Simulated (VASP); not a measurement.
Ti14AlN16 (a cell with a defect): single point with PBE

System: Ti14AlN16 (a cell with a defect).

```
Al Ti N
1.0
    -4.24659    4.24659    4.24659
     4.24659   -4.24659    4.24659
     4.24659    4.24659   -4.24659
Al Ti N
1 14 16
Cartesian
  2.0565 0.0008 2.0487
  4.2276 2.1393 -2.1827
  4.2261 0.0009 -0.0606
  4.2383 -2.1664 2.1575
  2.1394 4.2475 -2.1988
  2.0719 2.1088 -0.0269
  2.1653 -2.1662 4.2304
  0.0160 4.2475 0.0081
  -0.0190 2.1089 2.0639
  -0.0528 0.0007 4.2180
  4.2383 2.1680 2.1575
  -2.1909 4.2475 2.1313
  -2.1747 2.1394 4.2197
  2.1448 4.2475 2.1370
  2.1652 2.1679 4.2304
  2.1134 2.1242 -2.1411
  2.1806 0.0008 0.0237
  2.1141 -2.0614 2.1062
  6.3185 0.0008 -0.0146
  -0.0123 2.1567 -0.0201
  0.0314 0.0009 2.1728
  4.2378 2.1242 -0.0167
  4.1789 0.0008 2.1068
  -2.1332 2.1241 2.1055
  2.1114 4.2474 -0.0254
  2.1141 2.0630 2.1062
  2.1147 0.0008 4.1709
  -0.0121 6.3381 -0.0201
  -0.0174 4.2474 2.1034
  -0.0088 2.1240 4.2299
  -0.0068 0.0009 6.3104
```

| Item | Value |
| --- | --- |
| Program | VASP 6.6.1 |
| Task | single point |
| Functional | PBE |
| Potentials or basis | VASP PAW PBE potentials, release 64 (Al, Ti_sv, N) |
| Cutoff | 520 eV |
| k mesh | 3 × 3 × 3 |
| Occupations | methfessel-paxton, width 0.1 eV |
| Spin | no spin polarisation |

- Pressure: -3.9 GPa
- Largest force: 0.029 eV/Å
- Band gap on the k mesh: zero (an odd number of electrons rules out a gap without spin polarisation)

Forces in eV/Å, atoms in the order of the input:
```
Al   0.020  0.000  0.019
Ti   0.002 -0.003  0.001
Ti  -0.007  0.000  0.000
Ti  -0.001  0.013  0.004
Ti  -0.011  0.000  0.004
Ti   0.002 -0.005 -0.001
Ti   0.000  0.006 -0.003
Ti  -0.008 -0.002 -0.014
Ti   0.005  0.003 -0.001
Ti   0.012  0.000 -0.007
Ti  -0.001 -0.011  0.002
Ti   0.003  0.001  0.003
Ti   0.002  0.000 -0.002
Ti  -0.010  0.001 -0.018
Ti   0.001 -0.006 -0.003
N   -0.006 -0.001 -0.003
N   -0.025  0.000  0.013
N    0.002  0.014  0.003
N    0.019  0.001  0.017
N   -0.009 -0.018 -0.009
N    0.013  0.000 -0.026
N    0.011 -0.001  0.013
N   -0.016  0.001 -0.003
N   -0.005  0.001 -0.004
N   -0.002  0.000 -0.002
N    0.001 -0.013  0.002
N   -0.004  0.000 -0.013
N   -0.012  0.019 -0.009
N   -0.005  0.000  0.002
N    0.012  0.002  0.013
N    0.016 -0.001  0.021
```

Stress tensor (GPa, compression positive):
```
-3.59  0.00  0.38
 0.00 -4.42  0.00
 0.38  0.00 -3.60
```

Levels at points of the mesh, in eV from the Fermi level:
```tsv
k point	band 124	band 125	band 126	band 127	band 128	band 129
(0.00, 0.00, 0.00)	-0.22	-0.16	-0.14	0.84	0.88	0.94
```

Run time: 77 min on 1 thread of Intel Xeon 8259CL, with other jobs on the host, peak memory 0.68 GiB.

Caveat: an odd number of electrons without spin polarisation forces a metal; a magnetic or distorted state may lie lower.
